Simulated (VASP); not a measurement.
# LuBr5 (P6/mmm) in VASP: further runs

Runs on LuBr5. Level: PBE. Tasks: single point.

All numbers are computed with VASP 6.6.1; they aren't measurements. Logs are shortened: lines on timing, memory, paths and dates and some standing lists are left out, and cuts for length are marked.

## 1. The cell of the first run

Symmetry: P6/mmm, No. 191, hexagonal system. Conventional cell: a = 5.577 Å, b = 5.577 Å, c = 7.389 Å, α = 90.00°, β = 90.00°, γ = 120.00°. Lu (site symmetry 6/mmm) has 6 Br at 3.22 Å within 4.2 Å. Br (site symmetry -6m2) has 3 Lu at 3.22 Å and 9 Br at 3.22 to 4.03 Å within 4.2 Å. Within 3.7 Å of Br (site symmetry mmm) lie 4 Br at 2.79 Å.

The cell was built from a structure type or drawn by symmetry, and may not be a known phase.

## 2. Single point, PBE

INCAR

```
ALGO = Fast ; EDIFF = 1E-6
ENCUT = 520 ; GGA = PE
ISIF = 2 ; ISMEAR = 0
LASPH = T ; LCHARG = T
LELF = T ; LREAL = F
LVHAR = T ; LWAVE = F
NBANDS = 39 ; NELM = 100
PREC = Accurate ; SIGMA = 0.1
```

KPOINTS

```
k-points
0
Gamma
  9 9 8
```

POSCAR

```
LuBr5
1.0
    5.5768446636      0.0000000000      0.0000000000
   -2.7884223318      4.8296891517      0.0000000000
    0.0000000000      0.0000000000      7.3886921055
Lu Br
1 5
Direct
    0.0000000000      0.0000000000      0.0000000000
    0.3333333333      0.6666666667      0.0000000000
    0.6666666667      0.3333333333      0.0000000000
    0.5000000000      0.0000000000      0.5000000000
    0.5000000000      0.5000000000      0.5000000000
    0.0000000000      0.5000000000      0.5000000000
```

Potentials or basis: VASP PAW PBE potentials, release 64 (Lu, Br).

Run with:

```sh
cat potpaw_PBE.64/Lu/POTCAR potpaw_PBE.64/Br/POTCAR > POTCAR
mpirun -np 1 vasp_std > vasp.out
```

OUTCAR:

```text
EDIFF = 1E-6
   ENCUT = 520
   GGA = PE
   ISIF = 2
   ISMEAR = 0
   LASPH = T
   LREAL = F
   NELM = 100
   PREC = Accurate

 ion  position               nearest neighbor table
   1  0.000  0.000  0.000-   2 3.22   3 3.22   3 3.22   2 3.22   3 3.22   2 3.22
   2  0.333  0.667  0.000-   1 3.22   1 3.22   1 3.22
   3  0.667  0.333  0.000-   1 3.22   1 3.22   1 3.22
   4  0.500  0.000  0.500-   5 2.79   6 2.79   5 2.79   6 2.79
   5  0.500  0.500  0.500-   6 2.79   6 2.79   4 2.79   4 2.79
   6  0.000  0.500  0.500-   5 2.79   5 2.79   4 2.79   4 2.79

  LATTYP: Found a hexagonal cell.
 ALAT       =     5.5768446636
 C/A-ratio  =     1.3248875576

  Lattice vectors:

 A1 = (   5.5768446636,   0.0000000000,   0.0000000000)
 A2 = (  -2.7884223318,   4.8296891517,   0.0000000000)
 A3 = (   0.0000000000,   0.0000000000,   7.3886921055)

Analysis of symmetry for initial positions (statically):
=====================================================================
 Subroutine PRICEL returns:
 Original cell was already a primitive cell.

 Routine SETGRP: Setting up the symmetry group for a
 hexagonal supercell.

 Subroutine GETGRP returns: Found 24 space group operations
 (whereof 24 operations were pure point group operations)
 out of a pool of 24 trial point group operations.

The static configuration has the point symmetry D_6h.

Analysis of symmetry for dynamics (positions and initial velocities):
=====================================================================
 Subroutine PRICEL returns:
 Original cell was already a primitive cell.

 Routine SETGRP: Setting up the symmetry group for a
 hexagonal supercell.

 Subroutine GETGRP returns: Found 24 space group operations
 (whereof 24 operations were pure point group operations)
 out of a pool of 24 trial point group operations.

The dynamic configuration has the point symmetry D_6h.

 Subroutine INISYM returns: Found 24 space group operations
 (whereof 24 operations are pure point group operations),
 and found     1 'primitive' translations

----------------------------------------------------------------------------------------

                                     Primitive cell

  volume of cell :     199.0102

  direct lattice vectors                    reciprocal lattice vectors
     5.576844664  0.000000000  0.000000000     0.179312866  0.103526331  0.000000000
    -2.788422332  4.829689152  0.000000000     0.000000000  0.207052663  0.000000000
     0.000000000  0.000000000  7.388692105     0.000000000  0.000000000  0.135341950

  length of vectors
     5.576844664  5.576844664  7.388692105     0.207052663  0.207052663  0.135341950

  position of ions in fractional coordinates (direct lattice)
     0.000000000  0.000000000  0.000000000
     0.333333333  0.666666667  0.000000000
     0.666666667  0.333333333  0.000000000
     0.500000000  0.000000000  0.500000000
     0.500000000  0.500000000  0.500000000
     0.000000000  0.500000000  0.500000000

  ion indices of the primitive-cell ions
   primitive index   ion index
                 1           1
                 2           2
                 3           3
                 4           4
                 5           5
                 6           6

----------------------------------------------------------------------------------------

 KPOINTS: k-points

Automatic generation of k-mesh.
 Grid dimensions read from file:
 generate k-points for:    9    9    8

 Generating k-lattice:

  Cartesian coordinates                     Fractional coordinates (reciprocal lattice)
     0.019923652  0.011502926  0.000000000     0.111111111 -0.000000000  0.000000000
     0.000000000  0.023005851  0.000000000     0.000000000  0.111111111  0.000000000
     0.000000000  0.000000000  0.016917744     0.000000000  0.000000000  0.125000000

  Length of vectors
     0.023005851  0.023005851  0.016917744

  Shift w.r.t. Gamma in fractional coordinates (k-lattice)
     0.000000000  0.000000000  0.000000000

 Subroutine IBZKPT returns following result:
 ===========================================

 Found     60 irreducible k-points:

 Following reciprocal coordinates:
            Coordinates               Weight
  0.000000  0.000000  0.000000      1.000000
  0.111111 -0.000000  0.000000      6.000000
  0.222222  0.000000  0.000000      6.000000
  0.333333  0.000000  0.000000      6.000000
  0.444444  0.000000  0.000000      6.000000
  0.111111  0.111111  0.000000      6.000000
[... 16 lines left out ...]
  0.333333  0.222222  0.125000     24.000000
  0.333333  0.333333  0.125000      4.000000
 [... further k-points ...]
   k-points           NKPTS =     60   k-points in BZ     NKDIM =     60   number of bands    NBANDS=     39
   number of dos      NEDOS =    301   number of ions     NIONS =      6
   total plane-waves  NPLWV =  98784
   dimension x,y,z NGX =    42 NGY =   42 NGZ =   56
   dimension x,y,z NGXF=    84 NGYF=   84 NGZF=  112
   ions per type =               1   5
   NGX,Y,Z   is equivalent  to a cutoff of  12.52, 12.52, 12.60 a.u.
   NGXF,Y,Z  is equivalent  to a cutoff of  25.04, 25.04, 25.20 a.u.
 SYSTEM =  unknown system
   PREC   = accura    normal or accurate (medium, high low for compatibility)
   ISTART =      0    job   : 0-new  1-cont  2-samecut
   ICHARG =      2    charge: 1-file 2-atom 10-const
   ISPIN  =      1    spin polarized calculation?
   LNONCOLLINEAR =      F non collinear calculations
   LSORBIT =      F    spin-orbit coupling
   LASPH  =      T    aspherical Exc in radial PAW
   ENCUT  =  520.0 eV  38.22 Ry    6.18 a.u.  10.37 10.37 13.74*2*pi/ulx,y,z
   NELM   =    100;   NELMIN=  2; NELMDL= -5     # of ELM steps
   EDIFF  = 0.1E-05   stopping-criterion for ELM
   LREAL  =      F    real-space projection
   EDIFFG = 0.1E-04   stopping-criterion for IOM
   NSW    =      0    number of steps for IOM
   IBRION =     -1    ionic relax: 0-MD 1-quasi-New 2-CG
   NFREE  =      0    steps in history (QN), initial steepest desc. (CG)
   ISIF   =      2    stress and relaxation
   ISYM   =      2    0-nonsym 1-usesym 2-fastsym
   POTIM  = 0.5000    time-step for ionic-motion
   TEBEG  =    0.0;   TEEND  =   0.0 temperature during run
   PSTRESS=    0.0 pullay stress
   NELECT =      60.0000    total number of electrons
   NUPDOWN=      -1.0000    fix difference up-down
   EMIN   =  10.00;   EMAX   =-10.00  energy-range for DOS
   EFERMI =   0.00;   METHOD = LEGACY
   ISMEAR =     0;   SIGMA  =   0.10  broadening in eV -4-tet -1-fermi 0-gaus
   EFERMI_NEDOS =   21; number of points for ismear=-14 and -15
   IALGO  =     68    algorithm
   IMIX   =      4    mixing-type and parameters
     AMIX     =   0.40;   BMIX     =  1.00
     AMIX_MAG =   1.60;   BMIX_MAG =  1.00
  volume/ion in A,a.u.               =      33.17       223.83
  Fermi-wavevector in a.u.,A,eV,Ry     =   1.097742  2.074431 16.395521  1.205037
  Thomas-Fermi vector in A             =   2.234107
   LORBIT       =      0    0 simple, 1 ext, 2 COOP (PROOUT), +10 PAW based schemes
   GGA     = PE    functional components
   LHFCALC =     F    Hartree Fock is set to
   AEXX    =    0.0000 exact exchange contribution
   IVDW    =     0    specifies the selected vdW correction
   LEPSILON=     F    determine dielectric tensor
   LRPA    =     F    only Hartree local field effects (RPA)
 non-spin polarized calculation
 RMM-DIIS sequential band-by-band and
 Gauss-broadening in eV      SIGMA  =   0.10
  energy-cutoff  :      520.00
  volume of cell :      199.01
 maximum number of plane-waves:      5385
 NGX is ok and might be reduce to    42
   NGX = 21   NGY = 21   NGZ = 27

 number of electron      60.0000008 magnetization

 Free energy of the ion-electron system (eV)
  ---------------------------------------------------
  ext. energy  EPLUGINS =         0.00000000
  ---------------------------------------------------
  free energy    TOTEN  =       -14.58200934 eV

  energy without entropy =      -14.55956604  energy(sigma->0) =      -14.57078769

 E-fermi :   2.0839     XC(G=0):  -8.2893

 val. band max:        2.0243277480   @ k =   0.2222   0.0000   0.5000
 cond. band min:       2.0853585652   @ k =   0.1111   0.1111   0.3750
 fundamental gap:      0.0610308172
 Fermi energy:         2.0838964961

 k-point     1 :       0.0000    0.0000    0.0000
  band No.  band energies     occupation
      1     -57.4747      2.00000
      2     -28.1403      2.00000
      3     -27.9450      2.00000
      4     -27.9450      2.00000
      5     -14.7627      2.00000
      6     -14.1134      2.00000
[... 31 lines left out ...]
     38       6.3356      0.00000
     39       7.1309      0.00000

 k-point     2 :       0.1111   -0.0000    0.0000
  band No.  band energies     occupation
      1     -57.4747      2.00000
      2     -28.1403      2.00000
      3     -27.9453      2.00000
      4     -27.9451      2.00000
      5     -14.7155      2.00000
      6     -14.0823      2.00000
[... 31 lines left out ...]
     38       6.1614      0.00000
     39       7.1862      0.00000

 k-point     3 :       0.2222    0.0000    0.0000
  band No.  band energies     occupation
      1     -57.4747      2.00000
      2     -28.1402      2.00000
      3     -27.9460      2.00000
      4     -27.9452      2.00000
      5     -14.5781      2.00000
      6     -13.9946      2.00000
[... 31 lines left out ...]
     38       5.7253      0.00000
     39       6.7265      0.00000

 k-point     4 :       0.3333    0.0000    0.0000
  band No.  band energies     occupation
      1     -57.4747      2.00000
      2     -28.1402      2.00000
      3     -27.9468      2.00000
      4     -27.9453      2.00000
      5     -14.3693      2.00000
      6     -13.8674      2.00000
[... 31 lines left out ...]
     38       5.2817      0.00000
     39       6.4292      0.00000
[... 754 lines left out ...]
     38       5.1062      0.00000
     39       6.6298      0.00000

 k-point    23 :       0.3333    0.2222    0.1250
  band No.  band energies     occupation
      1     -57.4747      2.00000
      2     -28.1402      2.00000
      3     -27.9470      2.00000
      4     -27.9461      2.00000
      5     -14.0086      2.00000
      6     -13.6742      2.00000
[... 31 lines left out ...]
     38       4.9286      0.00000
     39       6.9571      0.00000

 k-point    24 :       0.3333    0.3333    0.1250
  band No.  band energies     occupation
      1     -57.4747      2.00000
      2     -28.1402      2.00000
      3     -27.9466      2.00000
      4     -27.9466      2.00000
      5     -13.7652      2.00000
      6     -13.7652      2.00000
[... 31 lines left out ...]
     38       4.8768      0.00000
     39       7.4035      0.00000

 [... further k-points ...]

------------------------ aborting loop because EDIFF is reached ----------------------------------------

  FORCE on cell =-STRESS in cart. coord.  units (eV):
  Direction    XX          YY          ZZ          XY          YZ          ZX
  --------------------------------------------------------------------------------------
  -------------------------------------------------------------------------------------
  Total       -0.3692761     -0.3692761     -0.4010929      0.0000000     -0.0000000      0.0000000
  in kB       -2.9729426     -2.9729426     -3.2290912      0.0000000     -0.0000000      0.0000000
  external PRESSURE =      -3.0583255 kB  Pullay stress =       0.0000000 kB

 VOLUME and BASIS-vectors are now :
 -----------------------------------------------------------------------------
  energy-cutoff  :      520.00
  volume of cell :      199.01
      direct lattice vectors                 reciprocal lattice vectors
     5.576844664  0.000000000  0.000000000     0.179312866  0.103526331  0.000000000
    -2.788422332  4.829689152  0.000000000     0.000000000  0.207052663  0.000000000
     0.000000000  0.000000000  7.388692105     0.000000000  0.000000000  0.135341950

 POSITION                                       TOTAL-FORCE (eV/Angst)
 -----------------------------------------------------------------------------------
      0.00000      0.00000      0.00000         0.000000      0.000000      0.000000
     -0.00000      3.21979      0.00000         0.000000      0.000000      0.000000
      2.78842      1.60990      0.00000        -0.000000      0.000000     -0.000000
      2.78842      0.00000      3.69435         0.000000      0.000000      0.000000
      1.39421      2.41484      3.69435         0.000000      0.000000      0.000000
     -1.39421      2.41484      3.69435         0.000000      0.000000      0.000000
 -----------------------------------------------------------------------------------
    total drift:                                0.000000     -0.000000      0.000000

  FREE ENERGIE OF THE ION-ELECTRON SYSTEM (eV)
  ---------------------------------------------------
  free  energy   TOTEN  =       -14.5820093414 eV

  energy  without entropy=      -14.5595660411  energy(sigma->0) =      -14.57078769
```

Run time: 20 min. Hardware: 1 thread of AMD EPYC 9R45 (Zen 5), shared host; peak memory 0.56 GiB.

Results:

```yaml
Free_energy: -14.5820 eV
Pressure: -0.3 GPa
Band_gap_on_the_k_mesh: zero (bands 30 and 31 overlap by 0.94 eV)
```

Caveat: spin-orbit coupling is left out, which moves the levels of the heavy elements.

## 3. Single point, PBE

This run uses another cell than the first one, of 33.64 Å³/atom.

INCAR

```
SYSTEM = LuBr5
PREC = Accurate ; ENCUT = 520
EDIFF = 1E-7 ; ISMEAR = 0
SIGMA = 0.1 ; LREAL = .FALSE.
LASPH = .TRUE. ; NELM = 100
ALGO = Normal ; ISIF = 2
LWAVE = .FALSE. ; LCHARG = .TRUE.
GGA = PE ; LELF = .TRUE.
LVHAR = .TRUE. ; NBANDS = 39
```

KPOINTS

```
Automatic mesh
0
G
  3 3 4
  0 0 0
```

POSCAR

```
LuBr5
1.0
    6.6376163000      0.0000000000      0.0000000000
   -3.3188081500      5.7483443400      0.0000000000
    0.0000000000      0.0000000000      5.2892669200
Lu Br
1 5
Direct
    0.0000000000      0.0000000000      0.0000000000
    0.3333333300      0.6666666700      0.0000000000
    0.6666666700      0.3333333300      0.0000000000
    0.5000000000      0.0000000000      0.5000000000
    0.5000000000      0.5000000000      0.5000000000
    0.0000000000      0.5000000000      0.5000000000
```

Potentials or basis: VASP PAW PBE potentials, release 64 (Lu, Br).

Run with:

```sh
cat potpaw_PBE.64/Lu/POTCAR potpaw_PBE.64/Br/POTCAR > POTCAR
mpirun -np 1 vasp_std > vasp.out
```

OUTCAR:

```text
SYSTEM = LuBr5
   PREC = Accurate
   ENCUT = 520
   EDIFF = 1E-7
   ISMEAR = 0
   LREAL = .FALSE.
   LASPH = .TRUE.
   NELM = 100
   ISIF = 2
   GGA = PE

 ion  position               nearest neighbor table
   1  0.000  0.000  0.000-
   2  0.333  0.667  0.000-
   3  0.667  0.333  0.000-
   4  0.500  0.000  0.500-
   5  0.500  0.500  0.500-
[... 567 lines left out ...]
  Direction    XX          YY          ZZ          XY          YZ          ZX
  --------------------------------------------------------------------------------------
  -------------------------------------------------------------------------------------
  Total       -6.5184780     -6.5184781      3.8297665      0.0000000     -0.0000000      0.0000000
  in kB      -51.7495272    -51.7495273     30.4041227      0.0000000     -0.0000000      0.0000000
  external PRESSURE =     -24.3649773 kB  Pullay stress =       0.0000000 kB

 VOLUME and BASIS-vectors are now :
 -----------------------------------------------------------------------------
  energy-cutoff  :      520.00
  volume of cell :      201.81
      direct lattice vectors                 reciprocal lattice vectors
     6.637616300  0.000000000  0.000000000     0.150656494  0.086981567  0.000000000
    -3.318808150  5.748344340  0.000000000     0.000000000  0.173963135  0.000000000
     0.000000000  0.000000000  5.289266920     0.000000000  0.000000000  0.189062117

 POSITION                                       TOTAL-FORCE (eV/Angst)
 -----------------------------------------------------------------------------------
      0.00000      0.00000      0.00000         0.000000      0.000000     -0.000000
     -0.00000      3.83223      0.00000         0.000000     -0.000000     -0.000000
      3.31881      1.91611      0.00000        -0.000000      0.000000      0.000000
      3.31881      0.00000      2.64463         0.000000      0.000000     -0.000000
      1.65940      2.87417      2.64463         0.000000      0.000000     -0.000000
     -1.65940      2.87417      2.64463         0.000000      0.000000     -0.000000
 -----------------------------------------------------------------------------------
    total drift:                                0.000000     -0.000000     -0.000000

  FREE ENERGIE OF THE ION-ELECTRON SYSTEM (eV)
  ---------------------------------------------------
  free  energy   TOTEN  =       -10.7919816442 eV

  energy  without entropy=      -10.7114198093  energy(sigma->0) =      -10.75170073
```

stdout:

```text
POSCAR found type information on POSCAR LuBr
 POSCAR found :  2 types and       6 ions
 scaLAPACK will be used
 LDA part: xc-table for (Slater+PW92), standard interpolation
 POSCAR, INCAR and KPOINTS ok, starting setup
 FFT: planning ... GRIDC
 FFT: planning ... GRID_SOFT
 FFT: planning ... GRID
 WAVECAR not read
 entering main loop
```

Run time: 1.9 min. Hardware: 1 thread of AMD EPYC 9R45 (Zen 5), shared host; peak memory 0.3 GiB.

Results:

```
Free energy            : -10.7920 eV
Pressure               : -2.4 GPa
Band gap on the k mesh : zero (bands 30 and 31 overlap by 0.55 eV)
```

Caveat: the k points lie up to 0.36 Å⁻¹ apart, too coarse for converged energies and pressures of a metal; spin-orbit coupling is left out, which moves the levels of the heavy elements.
